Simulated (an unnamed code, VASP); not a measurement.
**Ag: VASP beside the unnamed code**

File POSCAR:

```
Ag
1.0
    0.0000000000      1.9920225000      2.0941775000
    1.9920225000      0.0000000000      2.0941775000
    1.9920225000      1.9920225000      0.0000000000
Ag
1
Direct
    0.0000000000      0.0000000000      0.0000000000
```

Contents of INCAR.step1:

```
  ALGO = Normal
  EDIFF = 1E-4
  ENCUT = 520
  GGA = PE
  ISMEAR = 0
  LASPH = True
  LCHARG = False
  LREAL = False
  LWAVE = True
  NBANDS = 12
  NELM = 80
  PREC = Accurate
  SIGMA = 0.15
```

The input INCAR.step2:

```
  ALGO = Normal
  EDIFF = 1E-7
  ENCUT = 520
  ISIF = 2
  ISMEAR = 0
  ISTART = 1
  LASPH = True
  LCHARG = False
  LMIXTAU = True
  LREAL = False
  LWAVE = False
  METAGGA = R2SCAN
  NBANDS = 12
  NELM = 80
  PREC = Accurate
  SIGMA = 0.15
```

The input KPOINTS:

```
k-points
0
Gamma
  20 20 20
```

Input for the unnamed code:

```yaml
crystal:
  lattice:
    - [0.0, 1.9920225, 2.0941775]
    - [1.9920225, 0.0, 2.0941775]
    - [1.9920225, 1.9920225, 0.0]
  atoms:
    - { symbol: Ag, position: [0.0, 0.0, 0.0] }
basis:
  ecutwfc: 500
kpoints:
  mp_grid: { grid: [20, 20, 20] }
hamiltonian:
  xc: r2scan
scf:
  occupations: { method: gaussian, width: 0.15 }
output:
  forces: true
  stress: true
  eigenvalues: true
  write_density: true
  write_potential: true
  elf: true
  volumetric_format: npy
```

Change from the starting cell: strain -0.025 along x and y, +0.025 along z, atoms carried along.

Alike in both runs: task single point; functional r2SCAN; k mesh 20 × 20 × 20; occupations gaussian, width 0.15 eV; no spin polarisation.

```csv
,VASP,unnamed code
version,VASP 6.6.1,unnamed code
potentials or method,"VASP PAW PBE potentials, release 64 (Ag)","scalar-relativistic, plane waves, PAW"
plane-wave cutoff (eV),520,500
valence electrons in the cell,11,19
```

VASP gave:

* gap on the k mesh at the Fermi level (eV): none
* pressure (GPa): 4.8
* traceless stress, the component that is largest in VASP (GPa): -1.70

Which values does the unnamed code return?

gap on the k mesh at the Fermi level (eV): none; pressure (GPa): 4.6; traceless stress, the component that is largest in VASP (GPa): -1.67.

VASP's potentials were made for PBE, not for r2SCAN. A gap of «none» marks a metal or a gap that the smearing closes. The functional is the same, so the differences come from potentials, cutoffs and numerics. VASP's potentials hold 11 valence electrons a cell and the unnamed code's 19, so a difference there can come from the potentials and not from the codes.

Run times:

|  | VASP | unnamed code |
| --- | --- | --- |
| wall time | not given | 21 s |
| run on | 1 core | 1 thread |
| processor | Intel Xeon 6975P-C (Granite Rapids) | AMD EPYC 7R43 (Zen 3) |
| launch command | `mpirun -np 1 vasp_std > vasp.out` | `dft run input.yaml --threads 1 --pin off --max-ram 2560MiB --backend cpu --events-out ev --progress --plain --runs-dir out` |

Each time is that of a single run on a host shared with other jobs, which can slow it. A time includes anything else that the run computed. The unnamed code was a development build. These times show the scale of the cost.
